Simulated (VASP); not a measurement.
Write the native input for VASP 6.6.1 that does the following.

- Task: single point
- Functional: PBE
- Dispersion: D3(BJ)
- Potentials or basis: VASP PAW PBE potentials, release 64 (Fe_sv, O)
- Cutoff: 700 eV
- k mesh: 6 × 6 × 6
- Occupations: fermi-dirac, width 0.05 eV
- Spin: collinear spin, ferromagnetic start
- Starting moments: [3.5, 0.0] μB
- Hubbard terms: Fe d U = 6.9 eV, J = 0.9 eV
- Dipole correction: no
- LDAUTYPE: 1
- Hund's J: 0.9
- Further INCAR settings: ALGO = Normal; EDIFF = 1e-06; NBANDS = 22

The structure of FeO lies in POSCAR:

```
FeO
1.0
   -0.0031048080      2.1516319466      2.0610034994
    2.2097847010     -0.0481295157      2.1060282071
    2.2152755190      2.2021474723     -0.0536203337
Fe O
1 1
Direct
    0.0023800000      0.9908100000      0.0022500000
    0.5002700000      0.4862600000      0.5066600000
```

The input as run:

INCAR

```
ALGO     = Normal         # electronic algorithm
EDIFF    = 1E-6           # SCF threshold, eV
ENCUT    = 700            # plane-wave cutoff, eV
GGA      = PE             # functional
GGA_COMPAT= F            
ISIF     = 2              # what is computed and relaxed
ISMEAR   = -1             # smearing method
ISPIN    = 2              # spin polarisation
IVDW     = 12             # dispersion correction
LASPH    = T              # aspherical terms in the spheres
LCHARG   = F              # write CHGCAR
LDAU     = T              # DFT+U
LDAUJ    = 0.9 0        
LDAUL    = 2 -1           # shell
LDAUPRINT= 1            
LDAUTYPE = 1            
LDAUU    = 6.9 0          # U, eV
LMAXMIX  = 4              # l up to which the mixer works
LORBIT   = 11             # projections on sites
LREAL    = F              # projectors in reciprocal space
LWAVE    = F              # write WAVECAR
MAGMOM   = 3.5 0          # initial moments
NBANDS   = 22             # bands
NELM     = 200            # most SCF steps
PREC     = Accurate       # precision mode
SIGMA    = 0.05           # smearing width, eV
```

KPOINTS

```
k-points
0
Gamma
  6 6 6
```

Potentials or basis: VASP PAW PBE potentials, release 64 (Fe_sv, O).

Command:

```bash
$ cat potpaw_PBE.64/Fe_sv/POTCAR potpaw_PBE.64/O/POTCAR > POTCAR
$ mpirun -np 1 vasp_std > vasp.out
```

It gave:

| Quantity | Value |
| --- | --- |
| Pressure | -3.0 GPa |
| Largest force | 0.123 eV/Å |
| Band gap on the k mesh | zero (filled and empty bands overlap) |
| Net moment | 4.01 μB per cell |
| Site moments | Fe +3.69; O +0.18 μB |
| Valence electrons inside the program's atomic spheres | Fe 13.63; O 5.01 |
| Dispersion energy per atom | -0.194 eV |

Caveat: the k points lie up to 0.42 Å⁻¹ apart, too coarse for converged energies and pressures of a metal; three body term missing; a cell with one magnetic atom can't hold antiferromagnetic order, which such compounds often take.

Wall time 3.5 min on 1 thread of Intel(R) Xeon(R) 6975P-C (Granite Rapids), on a shared host, peak memory 0.27 GiB.
